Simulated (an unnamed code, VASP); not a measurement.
## One calculation of GaN, two programs

```
Ga N
1.0
     0.00000    2.22757    2.22757
     2.22757    0.00000    2.22757
     2.22757    2.22757    0.00000
Ga N
1 1
Direct
  0.00000 0.00000 0.00000
  0.25000 0.25000 0.25000
```

Alike in both runs: functional LDA; k mesh 10 × 10 × 10; occupations gaussian, width 0.02 eV; no spin polarisation.

The unnamed code relaxed the structure, and its values are those at the end. VASP's run is a single point on that final structure, the one shown.

|  | VASP | unnamed code |
| --- | --- | --- |
| version | VASP 6.6.1 | unnamed code |
| potentials or method | VASP PAW LDA potentials, release 64 (Ga_d, N), cutoff 520 eV | scalar-relativistic, plane waves, PAW |
| valence electrons in the cell | 18 | 18 |

The unnamed code gave:

| Item | Value |
| --- | --- |
| gap on the k mesh at the Fermi level (eV) | 1.96 |
| least direct gap on the mesh (eV) | 1.96 |
| pressure (GPa) | 0.0 |

Estimate VASP's values.

gap on the k mesh at the Fermi level (eV): 1.97; least direct gap on the mesh (eV): 1.97; pressure (GPa): 1.1.

LDA's correlation is that of Perdew and Zunger in VASP and of Perdew and Wang (1992) in the unnamed code.

How long it took:

- unnamed code: 6 s of wall time on 2 threads of an Intel Xeon 6975P-C (Granite Rapids), started by `dft run input.yaml --threads 2 --pin off --max-ram 6144MiB --backend cpu --events-out ev --progress --plain --runs-dir out`.

Each time is that of a single run on a shared host, so it is rough. The unnamed code's time covers its whole relaxation, of 5 steps. The unnamed code was a development build. These times show the scale of the cost.
